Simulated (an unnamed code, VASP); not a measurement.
# CoO in VASP and in the unnamed code

The input INCAR:

```
SYSTEM = CoO
PREC = Accurate ; ENCUT = 700
EDIFF = 1E-6 ; ISMEAR = 0
SIGMA = 0.05 ; LREAL = .False.
LASPH = .True. ; NELM = 200
ALGO = Normal ; ISIF = 2
LWAVE = .False. ; LCHARG = .False.
LNONCOLLINEAR = .True. ; MAGMOM = 2.85 0 0 0.62 0 0
LORBIT = 11 ; LSORBIT = .True.
GGA_COMPAT = .False. ; LORBMOM = .True.
LMAXMIX = 4 ; LDAU = .True.
LDAUTYPE = 2 ; LDAUL = 2 -1
LDAUU = 4 0 ; LDAUJ = 0 0
LDAUPRINT = 1 ; GGA = CA
NBANDS = 35
```

KPOINTS

```
Automatic mesh
0
Gamma
  8 8 8
  0 0 0
```

Contents of POSCAR:

```
CoO
1.0
    0.0000000000      2.1315016600      2.1315016600
    2.1315016600      0.0000000000      2.1315016600
    2.1315016600      2.1315016600      0.0000000000
Co O
1 1
Direct
    0.0000000000      0.0000000000      0.0000000000
    0.5000000000      0.5000000000      0.5000000000
```

Input for the unnamed code:

```yaml
crystal:
  lattice:
    - [0.0, 2.13150166, 2.13150166]
    - [2.13150166, 0.0, 2.13150166]
    - [2.13150166, 2.13150166, 0.0]
  atoms:
    - { symbol: Co, position: [0.0, 0.0, 0.0], spin: 3.0, spin_axis: [1.0, 0.0, 0.0] }
    - { symbol: O, position: [0.5, 0.5, 0.5] }
basis:
  ecutwfc: 420
  ecutrho_ratio: 4
kpoints:
  mp_grid: { grid: [8, 8, 8] }
hamiltonian:
  xc: lda
  hubbard:
    sites:
      - { site: 0, l: d, u_eff: 4.0, starting_ns: [{ occupation_matrix: s0 }] }
    occupation_matrices:
      s0:
        spinor_matrix:
          - [[0.495, 0.0], [0.0, 0.0], [0.0, 0.0], [0.0, 0.0], [0.0, 0.0], [0.475, 0.0], [0.0, 0.0], [0.0, 0.0], [0.0, 0.0], [0.0, 0.0]]
          - [[0.0, 0.0], [0.97, 0.0], [0.0, 0.0], [0.0, 0.0], [0.0, 0.0], [0.0, 0.0], [0.0, 0.0], [0.0, 0.0], [0.0, 0.0], [0.0, 0.0]]
          - [[0.0, 0.0], [0.0, 0.0], [0.97, 0.0], [0.0, 0.0], [0.0, 0.0], [0.0, 0.0], [0.0, 0.0], [0.0, 0.0], [0.0, 0.0], [0.0, 0.0]]
          - [[0.0, 0.0], [0.0, 0.0], [0.0, 0.0], [0.495, 0.0], [0.0, 0.0], [0.0, 0.0], [0.0, 0.0], [0.0, 0.0], [0.475, 0.0], [0.0, 0.0]]
          - [[0.0, 0.0], [0.0, 0.0], [0.0, 0.0], [0.0, 0.0], [0.495, 0.0], [0.0, 0.0], [0.0, 0.0], [0.0, 0.0], [0.0, 0.0], [0.475, 0.0]]
          - [[0.475, 0.0], [0.0, 0.0], [0.0, 0.0], [0.0, 0.0], [0.0, 0.0], [0.495, 0.0], [0.0, 0.0], [0.0, 0.0], [0.0, 0.0], [0.0, 0.0]]
          - [[0.0, 0.0], [0.0, 0.0], [0.0, 0.0], [0.0, 0.0], [0.0, 0.0], [0.0, 0.0], [0.97, 0.0], [0.0, 0.0], [0.0, 0.0], [0.0, 0.0]]
          - [[0.0, 0.0], [0.0, 0.0], [0.0, 0.0], [0.0, 0.0], [0.0, 0.0], [0.0, 0.0], [0.0, 0.0], [0.97, 0.0], [0.0, 0.0], [0.0, 0.0]]
          - [[0.0, 0.0], [0.0, 0.0], [0.0, 0.0], [0.475, 0.0], [0.0, 0.0], [0.0, 0.0], [0.0, 0.0], [0.0, 0.0], [0.495, 0.0], [0.0, 0.0]]
          - [[0.0, 0.0], [0.0, 0.0], [0.0, 0.0], [0.0, 0.0], [0.475, 0.0], [0.0, 0.0], [0.0, 0.0], [0.0, 0.0], [0.0, 0.0], [0.495, 0.0]]
    ns_hold: { iters: 12 }
scf:
  occupations: { method: gaussian, width: 0.05 }
  lower_state_search: "off"
  max_iter: 150
output:
  forces: true
  stress: true
  eigenvalues: true
  populations: true
  hubbard: { sites: [{ site: 0, l: d }] }
  write_density: true
  write_potential: true
  elf: true
  volumetric_format: npy
magnetization:
  noncollinear: true
  spin_orbit: true
```

Alike in both runs: task single point; functional LDA; k mesh 8 × 8 × 8; occupations gaussian, width 0.05 eV; non-collinear spin, spin-orbit coupling; Hubbard terms Co d U = 4.0 eV.

|  | VASP | unnamed code |
| --- | --- | --- |
| version | VASP 6.6.1 | unnamed code |
| potentials or method | VASP PAW LDA potentials, release 64 (Co_sv, O) | plane waves, PAW |
| plane-wave cutoff (eV) | 700 | 420 |
| valence electrons in the cell | 23 | 23 |

VASP gave:

| Quantity | Value |
| --- | --- |
| pressure (GPa) | -11.9 |
| traceless stress, the component that is largest in VASP (GPa) | -4.58 |
| net moment per atom (μB) | 1.49 |

**Question.** Which values does the unnamed code return?

**Answer.** Pressure (GPa): -7.9; traceless stress, the component that is largest in VASP (GPa): -4.19; net moment per atom (μB): 1.49.

LDA's correlation is that of Perdew and Zunger in VASP and of Perdew and Wang (1992) in the unnamed code. The programs project onto different local orbitals, so the same U acts differently, and such runs can settle in different states. The unnamed code's warnings: filled band counts differ across k points, negative dielectric reading, stress scf threshold loose, symmetry narrowed by occupation matrices.

How long it took:

- unnamed code: 100 s of wall time on 2 threads of an Arm Neoverse N1, started by `dft run input.yaml --threads 2 --pin off --max-ram 3072MiB --backend cpu --events-out ev --progress --plain --runs-dir out`.

Each run was timed once on a shared host, so it is rough. A run may also have computed things that aren't shown. The unnamed code was a development build.
